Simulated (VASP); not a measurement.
# CuMoH6 (Pm-3m) in VASP: further runs

Runs on CuMoH6. Level: PBE. Tasks: single point.

Everything below comes from runs of VASP 6.6.1. Logs are shortened: lines on timing, memory, paths and dates and some standing lists are left out, and cuts for length are marked.

**1. The cell of the first run**

Symmetry: Pm-3m, No. 221, cubic system. The conventional cell has a = 4.120 Å, b = 4.120 Å, c = 4.120 Å, α = 90.00°, β = 90.00°, γ = 90.00°. Within 1.9 Å of Cu (site symmetry m-3m) lie 6 H at 1.44 Å. Within 1.7 Å of H (site symmetry 4mm) lie 1 H at 1.24 Å and 1 Cu at 1.44 Å. Within 3.9 Å of Mo (site symmetry m-3m) lie 24 H at 2.98 Å and 8 Cu at 3.57 Å.

The cell was generated, and may not be a known phase.

**2. Single point, PBE**

The input, INCAR:

```
SYSTEM = CuMoH6
PREC = Accurate ; ENCUT = 520
EDIFF = 1E-6 ; ISMEAR = 0
SIGMA = 0.1 ; LREAL = .False.
LASPH = .True. ; NELM = 80
ALGO = Normal ; ISIF = 2
LWAVE = .False. ; LCHARG = .False.
GGA = PE ; NBANDS = 26
```

The input, KPOINTS:

```
Automatic mesh
0
Gamma
  4 4 4
  0 0 0
```

The input, POSCAR:

```
CuMoH6
1.0
    4.1198784200      0.0000000000      0.0000000000
    0.0000000000      4.1198784200      0.0000000000
    0.0000000000      0.0000000000      4.1198784200
Cu H Mo
1 6 1
Direct
    0.5000000000      0.5000000000      0.5000000000
    0.8492966300      0.5000000000      0.5000000000
    0.1507033700      0.5000000000      0.5000000000
    0.5000000000      0.8492966300      0.5000000000
    0.5000000000      0.1507033700      0.5000000000
    0.5000000000      0.5000000000      0.8492966300
    0.5000000000      0.5000000000      0.1507033700
    0.0000000000      0.0000000000      0.0000000000
```

Potentials or basis: VASP PAW PBE potentials, release 64 (Cu, H, Mo_sv).

Launch:

```bash
> cat potpaw_PBE.64/Cu/POTCAR potpaw_PBE.64/H/POTCAR potpaw_PBE.64/Mo_sv/POTCAR > POTCAR
> mpirun -np 1 vasp_std > vasp.out
```

OUTCAR:

```text
SYSTEM = CuMoH6
   PREC = Accurate
   ENCUT = 520
   EDIFF = 1E-6
   ISMEAR = 0
   LREAL = .False.
   LASPH = .True.
   NELM = 80
   ISIF = 2
   GGA = PE

 ion  position               nearest neighbor table
   1  0.500  0.500  0.500-   2 1.44   3 1.44   4 1.44   5 1.44   6 1.44   7 1.44
   2  0.849  0.500  0.500-   1 1.44
   3  0.151  0.500  0.500-   1 1.44
   4  0.500  0.849  0.500-   1 1.44
   5  0.500  0.151  0.500-   1 1.44
   6  0.500  0.500  0.849-   1 1.44
   7  0.500  0.500  0.151-   1 1.44
   8  0.000  0.000  0.000-

  LATTYP: Found a simple cubic cell.
 ALAT       =     4.1198784200

  Lattice vectors:

 A1 = (   4.1198784200,   0.0000000000,   0.0000000000)
 A2 = (   0.0000000000,   4.1198784200,   0.0000000000)
 A3 = (   0.0000000000,   0.0000000000,   4.1198784200)

Analysis of symmetry for initial positions (statically):
=====================================================================
 Subroutine PRICEL returns:
 Original cell was already a primitive cell.

 Routine SETGRP: Setting up the symmetry group for a
 simple cubic supercell.

 Subroutine GETGRP returns: Found 48 space group operations
 (whereof 48 operations were pure point group operations)
 out of a pool of 48 trial point group operations.

The static configuration has the point symmetry O_h .

Analysis of symmetry for dynamics (positions and initial velocities):
=====================================================================
 Subroutine PRICEL returns:
 Original cell was already a primitive cell.

 Routine SETGRP: Setting up the symmetry group for a
 simple cubic supercell.

 Subroutine GETGRP returns: Found 48 space group operations
 (whereof 48 operations were pure point group operations)
 out of a pool of 48 trial point group operations.

The dynamic configuration has the point symmetry O_h .

 Subroutine INISYM returns: Found 48 space group operations
 (whereof 48 operations are pure point group operations),
 and found     1 'primitive' translations

----------------------------------------------------------------------------------------

                                     Primitive cell

  volume of cell :      69.9283

  direct lattice vectors                    reciprocal lattice vectors
[... 86 lines left out ...]
   EDIFFG = 0.1E-04   stopping-criterion for IOM
   NSW    =      0    number of steps for IOM
   IBRION =     -1    ionic relax: 0-MD 1-quasi-New 2-CG
   NFREE  =      0    steps in history (QN), initial steepest desc. (CG)
   ISIF   =      2    stress and relaxation
   ISYM   =      2    0-nonsym 1-usesym 2-fastsym
   POTIM  = 0.5000    time-step for ionic-motion
   TEBEG  =    0.0;   TEEND  =   0.0 temperature during run
   PSTRESS=    0.0 pullay stress
   NELECT =      31.0000    total number of electrons
   NUPDOWN=      -1.0000    fix difference up-down
   EMIN   =  10.00;   EMAX   =-10.00  energy-range for DOS
   EFERMI =   0.00;   METHOD = LEGACY
   ISMEAR =     0;   SIGMA  =   0.10  broadening in eV -4-tet -1-fermi 0-gaus
   EFERMI_NEDOS =   21; number of points for ismear=-14 and -15
   IALGO  =     38    algorithm
   IMIX   =      4    mixing-type and parameters
     AMIX     =   0.40;   BMIX     =  1.00
     AMIX_MAG =   1.60;   BMIX_MAG =  1.00
  volume/ion in A,a.u.               =       8.74        58.99
  Fermi-wavevector in a.u.,A,eV,Ry     =   1.248277  2.358902 21.200539  1.558196
  Thomas-Fermi vector in A             =   2.382371
   LORBIT       =      0    0 simple, 1 ext, 2 COOP (PROOUT), +10 PAW based schemes
   GGA     = PE    functional components
   LHFCALC =     F    Hartree Fock is set to
   AEXX    =    0.0000 exact exchange contribution
   IVDW    =     0    specifies the selected vdW correction
   LEPSILON=     F    determine dielectric tensor
   LRPA    =     F    only Hartree local field effects (RPA)
 non-spin polarized calculation
 Gauss-broadening in eV      SIGMA  =   0.10
  energy-cutoff  :      520.00
  volume of cell :       69.93
 maximum number of plane-waves:      1924
 NGX is ok and might be reduce to    32

 number of electron      30.9999971 magnetization

 Free energy of the ion-electron system (eV)
  ---------------------------------------------------
  ext. energy  EPLUGINS =         0.00000000
  ---------------------------------------------------
  free energy    TOTEN  =       -23.74225388 eV

  energy without entropy =      -23.70363676  energy(sigma->0) =      -23.72294532

 E-fermi :   3.8009     XC(G=0):  -9.8424

 val. band max:        3.7794017791   @ k =   0.2500   0.2500   0.2500
 cond. band min:       3.8621240893   @ k =   0.0000   0.0000   0.0000
 fundamental gap:      0.0827223102
 Fermi energy:         3.8009145811

 k-point     1 :       0.0000    0.0000    0.0000
  band No.  band energies     occupation
      1     -57.3323      2.00000
      2     -31.4128      2.00000
      3     -31.4128      2.00000
      4     -31.4128      2.00000
      5      -7.1033      2.00000
      6      -4.4244      2.00000
[... 279 lines left out ...]
     25      16.9573      0.00000
     26      16.9573      0.00000

------------------------ aborting loop because EDIFF is reached ----------------------------------------

  FORCE on cell =-STRESS in cart. coord.  units (eV):
  Direction    XX          YY          ZZ          XY          YZ          ZX
  --------------------------------------------------------------------------------------
  -------------------------------------------------------------------------------------
  Total        0.8422453      0.8422453      0.8422453      0.0000000     -0.0000000      0.0000000
  in kB       19.2972744     19.2972744     19.2972744      0.0000000     -0.0000000      0.0000000
  external PRESSURE =      19.2972744 kB  Pullay stress =       0.0000000 kB

 VOLUME and BASIS-vectors are now :
 -----------------------------------------------------------------------------
  energy-cutoff  :      520.00
  volume of cell :       69.93
      direct lattice vectors                 reciprocal lattice vectors
     4.119878420  0.000000000  0.000000000     0.242725609  0.000000000  0.000000000
     0.000000000  4.119878420  0.000000000     0.000000000  0.242725609  0.000000000
     0.000000000  0.000000000  4.119878420     0.000000000  0.000000000  0.242725609

 POSITION                                       TOTAL-FORCE (eV/Angst)
 -----------------------------------------------------------------------------------
      2.05994      2.05994      2.05994        -0.000000      0.000000      0.000000
      3.49900      2.05994      2.05994         1.701295      0.000000      0.000000
      0.62088      2.05994      2.05994        -1.701295      0.000000      0.000000
      2.05994      3.49900      2.05994        -0.000000      1.701295      0.000000
      2.05994      0.62088      2.05994        -0.000000     -1.701295      0.000000
      2.05994      2.05994      3.49900        -0.000000      0.000000      1.701295
      2.05994      2.05994      0.62088        -0.000000      0.000000     -1.701295
      0.00000      0.00000      0.00000        -0.000000      0.000000      0.000000
 -----------------------------------------------------------------------------------
    total drift:                                0.000000     -0.000000     -0.000000

  FREE ENERGIE OF THE ION-ELECTRON SYSTEM (eV)
  ---------------------------------------------------
  free  energy   TOTEN  =       -23.7422538785 eV

  energy  without entropy=      -23.7036367593  energy(sigma->0) =      -23.72294532
```

stdout:

```text
POSCAR found type information on POSCAR CuH Mo
 POSCAR found :  3 types and       8 ions
 scaLAPACK will be used
 LDA part: xc-table for (Slater+PW92), standard interpolation
 POSCAR, INCAR and KPOINTS ok, starting setup
 FFT: planning ... GRIDC
 FFT: planning ... GRID_SOFT
 FFT: planning ... GRID
 WAVECAR not read
 entering main loop
```

Run time: 7.6 s. Hardware: 1 thread of Intel Xeon 6975P-C (Granite Rapids), shared host; peak memory 0.17 GiB.

What came out:

```yaml
Free_energy: -23.7423 eV
Pressure: 1.9 GPa
Largest_force: 1.701 eV/Å
Band_gap_on_the_k_mesh: zero (an odd number of electrons rules out a gap without spin polarisation)
```

Forces in eV/Å, atoms in the order of the input:
```
Cu   0.000  0.000  0.000
H    1.701  0.000  0.000
H   -1.701  0.000  0.000
H    0.000  1.701  0.000
H    0.000 -1.701  0.000
H    0.000  0.000  1.701
H    0.000  0.000 -1.701
Mo   0.000  0.000  0.000
```

Caveat: the k points lie up to 0.38 Å⁻¹ apart, too coarse for converged energies and pressures of a metal; an odd number of electrons without spin polarisation forces a metal; a magnetic or distorted state may lie lower.

**3. Single point, PBE, collinear spin**

This run uses another cell than the first one, of 10.83 Å³/atom.

The input, INCAR:

```
PREC = Accurate ; ENCUT = 520
EDIFF = 1E-6 ; ISMEAR = 0
SIGMA = 0.1 ; LREAL = F
LASPH = T ; NELM = 150
ALGO = Normal ; ISIF = 2
LWAVE = F ; LCHARG = T
ISPIN = 2 ; MAGMOM = 0 0 0 0 0 0 0 3.87
LORBIT = 11 ; LMAXMIX = 4
GGA = PE ; LELF = T
LVHAR = T ; NBANDS = 30
```

The input, KPOINTS:

```
regular mesh
0
Gamma
  10 10 10
```

The input, POSCAR:

```
CuMoH6
1.0
    4.4250539320      0.0000000000      0.0000000000
    0.0000000000      4.4250539320      0.0000000000
    0.0000000000      0.0000000000      4.4250539320
Cu H Mo
1 6 1
Direct
    0.5000000000      0.5000000000      0.5000000000
    0.9002784923      0.5000000000      0.5000000000
    0.0997215077      0.5000000000      0.5000000000
    0.5000000000      0.9002784923      0.5000000000
    0.5000000000      0.0997215077      0.5000000000
    0.5000000000      0.5000000000      0.9002784923
    0.5000000000      0.5000000000      0.0997215077
    0.0000000000      0.0000000000      0.0000000000
```

Potentials or basis: VASP PAW PBE potentials, release 64 (Cu, H, Mo_sv).

Launch:

```bash
> cat potpaw_PBE.64/Cu/POTCAR potpaw_PBE.64/H/POTCAR potpaw_PBE.64/Mo_sv/POTCAR > POTCAR
> mpirun -np 1 vasp_std > vasp.out
```

OUTCAR:

```text
PREC = Accurate
   ENCUT = 520
   EDIFF = 1E-6
   ISMEAR = 0
   LREAL = F
   LASPH = T
   NELM = 150
   ISIF = 2
   ISPIN = 2
   LORBIT = 11
   GGA = PE

 ion  position               nearest neighbor table
   1  0.500  0.500  0.500-   3 1.77   5 1.77   7 1.77   2 1.77   6 1.77   4 1.77
   2  0.900  0.500  0.500-   3 0.88   1 1.77
   3  0.100  0.500  0.500-   2 0.88   1 1.77
   4  0.500  0.900  0.500-   5 0.88   1 1.77
   5  0.500  0.100  0.500-   4 0.88   1 1.77
   6  0.500  0.500  0.900-   7 0.88   1 1.77
   7  0.500  0.500  0.100-   6 0.88   1 1.77
   8  0.000  0.000  0.000-

  LATTYP: Found a simple cubic cell.
 ALAT       =     4.4250539320

  Lattice vectors:

[... 1685 lines left out ...]
      0.44127      2.21253      2.21253        -0.043189      0.000000      0.000000
      2.21253      3.98378      2.21253         0.000000      0.043189      0.000000
      2.21253      0.44127      2.21253         0.000000     -0.043189      0.000000
      2.21253      2.21253      3.98378         0.000000     -0.000000      0.043189
      2.21253      2.21253      0.44127         0.000000      0.000000     -0.043189
      0.00000      0.00000      0.00000         0.000000      0.000000      0.000000
 -----------------------------------------------------------------------------------
    total drift:                                0.000000      0.000000      0.000000

  FREE ENERGIE OF THE ION-ELECTRON SYSTEM (eV)
  ---------------------------------------------------
  free  energy   TOTEN  =       -26.6838524827 eV

  energy  without entropy=      -26.6740220279  energy(sigma->0) =      -26.67893726

 total charge

# of ion       s       p       d       tot
------------------------------------------
    1        0.517   0.292   9.194  10.004
    2        0.537   0.026   0.000   0.563
    3        0.537   0.026   0.000   0.563
    4        0.537   0.026   0.000   0.563
    5        0.537   0.026   0.000   0.563
    6        0.537   0.026   0.000   0.563
    7        0.537   0.026   0.000   0.563
    8        2.226   5.956   3.973  12.154
--------------------------------------------------
tot          5.967   6.405  13.167  25.539

 magnetization (x)

# of ion       s       p       d       tot
------------------------------------------
    1       -0.002  -0.010   0.061   0.049
    2        0.008   0.001   0.000   0.010
    3        0.008   0.001   0.000   0.010
    4        0.008   0.001   0.000   0.010
    5        0.008   0.001   0.000   0.010
    6        0.008   0.001   0.000   0.010
    7        0.008   0.001   0.000   0.010
    8        0.209   0.021   3.905   4.134
--------------------------------------------------
tot          0.256   0.019   3.966   4.241
```

It took 2.4 min on 1 thread of Intel Xeon 6975P-C (Granite Rapids), shared host; peak memory 0.39 GiB.

Results:

| Property | Result |
| --- | --- |
| Free energy | -26.6839 eV |
| Pressure | -0.2 GPa |
| Largest force | 0.043 eV/Å |
| Net moment | 5.52 μB per cell |
| Site moments | Cu +0.05; H +0.01; Mo +4.13 μB |
| Valence electrons inside the program's atomic spheres | Cu 10.00; H 0.56; Mo 12.15 |

Forces on the atoms (eV/Å):
```
Cu   0.000  0.000  0.000
H    0.043  0.000  0.000
H   -0.043  0.000  0.000
H    0.000  0.043  0.000
H    0.000 -0.043  0.000
H    0.000  0.000  0.043
H    0.000  0.000 -0.043
Mo   0.000  0.000  0.000
```

The gap in the log of VASP goes by the Fermi energy; the results here count the filled bands.